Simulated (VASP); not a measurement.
# Pt3Br (I4/mmm) in VASP: notebook, part 2 of 2

VASP 6.6.1. The steps go on from the part before.

## (3) Single point, PBE, collinear spin

Input file INCAR:

```
  PREC = Accurate
  ENCUT = 500
  EDIFF = 1E-6
  ISMEAR = 0
  SIGMA = 0.1
  LREAL = False
  LASPH = True
  NELM = 200
  ALGO = Normal
  ISIF = 2
  LWAVE = False
  LCHARG = False
  ISPIN = 2
  MAGMOM = 1 1 1 0
  LORBIT = 11
  LMAXMIX = 4
  GGA = PE
  NBANDS = 30
  GGA_COMPAT = False
```

Input file KPOINTS:

```
Automatic mesh
0
Gamma
  6 6 6
```

Input file POSCAR:

```
Pt3Br
1.0
   -2.0376989427      2.0376989427      4.5517430927
    2.0376989427     -2.0376989427      4.5517430927
    2.0376989427      2.0376989427     -4.5517430927
Pt Br
3 1
Direct
    0.5000000000      0.5000000000      0.0000000000
    0.2500000000      0.7500000000      0.5000000000
    0.7500000000      0.2500000000      0.5000000000
    0.0000000000      0.0000000000      0.0000000000
```

Potentials or basis: VASP PAW PBE potentials, release 64 (Pt, Br).

On the command line:

```sh
> cat potpaw_PBE.64/Pt/POTCAR potpaw_PBE.64/Br/POTCAR > POTCAR
> mpirun -np 1 vasp_std > vasp.out
```

OUTCAR:

```text
PREC = Accurate
   ENCUT = 500
   EDIFF = 1E-6
   ISMEAR = 0
   LREAL = False
   LASPH = True
   NELM = 200
   ISIF = 2
   ISPIN = 2
   LORBIT = 11
   GGA = PE

 ion  position               nearest neighbor table
   1  0.500  0.500  0.000-   4 2.88   4 2.88   4 2.88   4 2.88   2 3.05   2 3.05   3 3.05   3 3.05
                             3 3.05   2 3.05   3 3.05   2 3.05
   2  0.250  0.750  0.500-   3 2.88   3 2.88   3 2.88   3 2.88   4 3.05   4 3.05   1 3.05   1 3.05
                             4 3.05   1 3.05   4 3.05   1 3.05
   3  0.750  0.250  0.500-   2 2.88   2 2.88   2 2.88   2 2.88   1 3.05   1 3.05   4 3.05   4 3.05
                             4 3.05   1 3.05   4 3.05   1 3.05
   4  0.000  0.000  0.000-   1 2.88   1 2.88   1 2.88   1 2.88   3 3.05   3 3.05   2 3.05   2 3.05
                             3 3.05   2 3.05   3 3.05   2 3.05

  LATTYP: Found a body centered tetragonal cell.
 ALAT       =     4.0753978854
 C/A-ratio  =     2.2337662337

  Lattice vectors:

 A1 = (  -2.0376989427,   2.0376989427,   4.5517430927)
 A2 = (   2.0376989427,  -2.0376989427,   4.5517430927)
 A3 = (   2.0376989427,   2.0376989427,  -4.5517430927)

Analysis of symmetry for initial positions (statically):
=====================================================================
 Subroutine PRICEL returns:
 Original cell was already a primitive cell.

 Routine SETGRP: Setting up the symmetry group for a
 body centered tetragonal supercell.

 Subroutine GETGRP returns: Found 16 space group operations
 (whereof 16 operations were pure point group operations)
 out of a pool of 16 trial point group operations.

The static configuration has the point symmetry D_4h.

Analysis of symmetry for dynamics (positions and initial velocities):
=====================================================================
 Subroutine PRICEL returns:
 Original cell was already a primitive cell.

 Routine SETGRP: Setting up the symmetry group for a
 body centered tetragonal supercell.

 Subroutine GETGRP returns: Found 16 space group operations
 (whereof 16 operations were pure point group operations)
 out of a pool of 16 trial point group operations.

The dynamic configuration has the point symmetry D_4h.

Analysis of structural, dynamic, and magnetic symmetry:
=====================================================================
 Subroutine PRICEL returns:
 Original cell was already a primitive cell.

 Routine SETGRP: Setting up the symmetry group for a
 body centered tetragonal supercell.

 Subroutine GETGRP returns: Found 16 space group operations
 (whereof 16 operations were pure point group operations)
 out of a pool of 16 trial point group operations.

The overall configuration has the point symmetry D_4h.

 Subroutine INISYM returns: Found 16 space group operations
 (whereof 16 operations are pure point group operations),
 and found     1 'primitive' translations

----------------------------------------------------------------------------------------

                                     Primitive cell

  volume of cell :      75.5993

  direct lattice vectors                    reciprocal lattice vectors
    -2.037698943  2.037698943  4.551743093     0.000000000  0.245374814  0.109848027
     2.037698943 -2.037698943  4.551743093     0.245374814  0.000000000  0.109848027
[... 86 lines left out ...]
   LASPH  =      T    aspherical Exc in radial PAW
   ENCUT  =  500.0 eV  36.75 Ry    6.06 a.u.   9.82  9.82  9.82*2*pi/ulx,y,z
   NELM   =    200;   NELMIN=  2; NELMDL= -5     # of ELM steps
   EDIFF  = 0.1E-05   stopping-criterion for ELM
   LREAL  =      F    real-space projection
   EDIFFG = 0.1E-04   stopping-criterion for IOM
   NSW    =      0    number of steps for IOM
   IBRION =     -1    ionic relax: 0-MD 1-quasi-New 2-CG
   NFREE  =      0    steps in history (QN), initial steepest desc. (CG)
   ISIF   =      2    stress and relaxation
   ISYM   =      2    0-nonsym 1-usesym 2-fastsym
   POTIM  = 0.5000    time-step for ionic-motion
   TEBEG  =    0.0;   TEEND  =   0.0 temperature during run
   PSTRESS=    0.0 pullay stress
   NELECT =      37.0000    total number of electrons
   NUPDOWN=      -1.0000    fix difference up-down
   EMIN   =  10.00;   EMAX   =-10.00  energy-range for DOS
   EFERMI =   0.00;   METHOD = LEGACY
   ISMEAR =     0;   SIGMA  =   0.10  broadening in eV -4-tet -1-fermi 0-gaus
   EFERMI_NEDOS =   21; number of points for ismear=-14 and -15
   IALGO  =     38    algorithm
   IMIX   =      4    mixing-type and parameters
     AMIX     =   0.40;   BMIX     =  1.00
     AMIX_MAG =   1.60;   BMIX_MAG =  1.00
  volume/ion in A,a.u.               =      18.90       127.54
  Fermi-wavevector in a.u.,A,eV,Ry     =   1.290138  2.438007 22.646298  1.664456
  Thomas-Fermi vector in A             =   2.421988
   LORBIT       =     11    0 simple, 1 ext, 2 COOP (PROOUT), +10 PAW based schemes
   GGA     = PE    functional components
   LHFCALC =     F    Hartree Fock is set to
   AEXX    =    0.0000 exact exchange contribution
   IVDW    =     0    specifies the selected vdW correction
   LEPSILON=     F    determine dielectric tensor
   LRPA    =     F    only Hartree local field effects (RPA)
 spin polarized calculation
 Gauss-broadening in eV      SIGMA  =   0.10
  energy-cutoff  :      500.00
  volume of cell :       75.60
 maximum number of plane-waves:      1961
   NGX = 19   NGY = 19   NGZ = 19

 number of electron      37.0000001 magnetization       0.0232973

 number of electron      37.0000001 magnetization      -0.0003678

 Free energy of the ion-electron system (eV)
  ---------------------------------------------------
  ext. energy  EPLUGINS =         0.00000000
  ---------------------------------------------------
  free energy    TOTEN  =       -16.65080094 eV

  energy without entropy =      -16.60280091  energy(sigma->0) =      -16.62680092

 E-fermi :   7.2863     XC(G=0): -11.8403

 val. band max:        7.2686217906   @ k =  -0.3333   0.3333   0.1667
 cond. band min:       7.2949122551   @ k =  -0.3333   0.5000   0.3333
 fundamental gap:      0.0262904645
 Fermi energy:         7.2863338218

 spin component 1

 k-point     1 :       0.0000    0.0000    0.0000
  band No.  band energies     occupation
      1      -9.3082      1.00000
      2       1.3985      1.00000
      3       1.8249      1.00000
      4       2.3012      1.00000
      5       2.3012      1.00000
      6       3.2236      1.00000
[... 781 lines left out ...]
     29      19.6395      0.00000
     30      19.8041      0.00000

 [... further k-points ...]

 spin component 2

 k-point     1 :       0.0000    0.0000    0.0000
  band No.  band energies     occupation
      1      -9.3083      1.00000
      2       1.3985      1.00000
      3       1.8249      1.00000
      4       2.3012      1.00000
      5       2.3012      1.00000
      6       3.2235      1.00000
[... 781 lines left out ...]
     29      19.6395      0.00000
     30      19.8041      0.00000

 [... further k-points ...]
[... 5 lines left out ...]
  --------------------------------------------------------------------------------------
  -------------------------------------------------------------------------------------
  Total       -4.8789869     -4.8789869     -5.4249405      0.0000000     -0.0000000      0.0000000
  in kB     -103.4004578   -103.4004578   -114.9708617      0.0000000     -0.0000000      0.0000000
  external PRESSURE =    -107.2572591 kB  Pullay stress =       0.0000000 kB

 VOLUME and BASIS-vectors are now :
 -----------------------------------------------------------------------------
  energy-cutoff  :      500.00
  volume of cell :       75.60
      direct lattice vectors                 reciprocal lattice vectors
    -2.037698943  2.037698943  4.551743093     0.000000000  0.245374814  0.109848027
     2.037698943 -2.037698943  4.551743093     0.245374814  0.000000000  0.109848027
     2.037698943  2.037698943 -4.551743093     0.245374814  0.245374814  0.000000000

 POSITION                                       TOTAL-FORCE (eV/Angst)
 -----------------------------------------------------------------------------------
      0.00000      0.00000      4.55174        -0.000000      0.000000     -0.000000
      2.03770      0.00000      2.27587         0.000000     -0.000000      0.000000
      0.00000      2.03770      2.27587        -0.000000      0.000000      0.000000
      0.00000      0.00000      0.00000        -0.000000      0.000000     -0.000000
 -----------------------------------------------------------------------------------
    total drift:                               -0.000000     -0.000000      0.000000

  FREE ENERGIE OF THE ION-ELECTRON SYSTEM (eV)
  ---------------------------------------------------
  free  energy   TOTEN  =       -16.6508009387 eV

  energy  without entropy=      -16.6028009094  energy(sigma->0) =      -16.62680092

 total charge

# of ion       s       p       d       tot
------------------------------------------
    1        0.489   0.308   8.086   8.882
    2        0.535   0.308   8.077   8.921
    3        0.535   0.308   8.077   8.921
    4        1.678   2.899   0.085   4.663
--------------------------------------------------
tot          3.237   3.824  24.326  31.387

 magnetization (x)

# of ion       s       p       d       tot
------------------------------------------
    1        0.000   0.000  -0.000  -0.000
    2        0.000   0.000  -0.000  -0.000
    3        0.000   0.000  -0.000  -0.000
    4       -0.000  -0.000  -0.000  -0.000
--------------------------------------------------
tot          0.000  -0.000  -0.000  -0.000
```

Run time: 4.7 min. Hardware: 1 thread of Intel Xeon 8259CL, shared host; peak memory 0.34 GiB.

Results:

```yaml
Free_energy: -16.6508 eV
Pressure: -10.7 GPa
Net_moment: 0.00 μB per cell
Valence_electrons_inside_the_program's_atomic_spheres: Pt 8.88, 8.92 (each value once); Br 4.66
```

Stress tensor (GPa, compression positive):
```
-10.34   0.00   0.00
  0.00 -10.34   0.00
  0.00   0.00 -11.50
```

Levels at points of the mesh, in eV from the Fermi level:
Spin up:
| k point | band 17 | band 18 | band 19 | band 20 | band 21 | band 22 |
| --- | --- | --- | --- | --- | --- | --- |
| (0.00, 0.00, 0.00) | -0.62 | -0.62 | -0.08 | 0.94 | 3.75 | 5.44 |
| (0.50, 0.00, 0.00) | -0.41 | -0.37 | 0.11 | 0.58 | 2.24 | 3.31 |
| (0.50, 0.50, 0.00) | -0.33 | -0.24 | -0.05 | 0.07 | 3.37 | 3.56 |
| (0.50, 0.50, 0.50) | -0.36 | -0.08 | -0.03 | 0.46 | 0.94 | 5.86 |
Spin down:
```csv
k point,band 15,band 16,band 17,band 18,band 19,band 20,band 21,band 22,band 23,band 24
"(0.00, 0.00, 0.00)",-1.12,-1.12,-0.62,-0.62,-0.08,0.94,3.75,5.44,5.68,5.68
"(0.50, 0.00, 0.00)",-1.41,-1.37,-0.41,-0.37,0.11,0.58,2.24,3.31,4.53,6.12
"(0.50, 0.50, 0.00)",-1.19,-0.72,-0.33,-0.24,-0.05,0.07,3.37,3.56,3.73,5.39
"(0.50, 0.50, 0.50)",-0.78,-0.36,-0.36,-0.08,-0.03,0.46,0.94,5.86,5.86,6.39
```

Caveat: the cell stands under tension; spin-orbit coupling is left out, which moves the levels of the heavy elements.
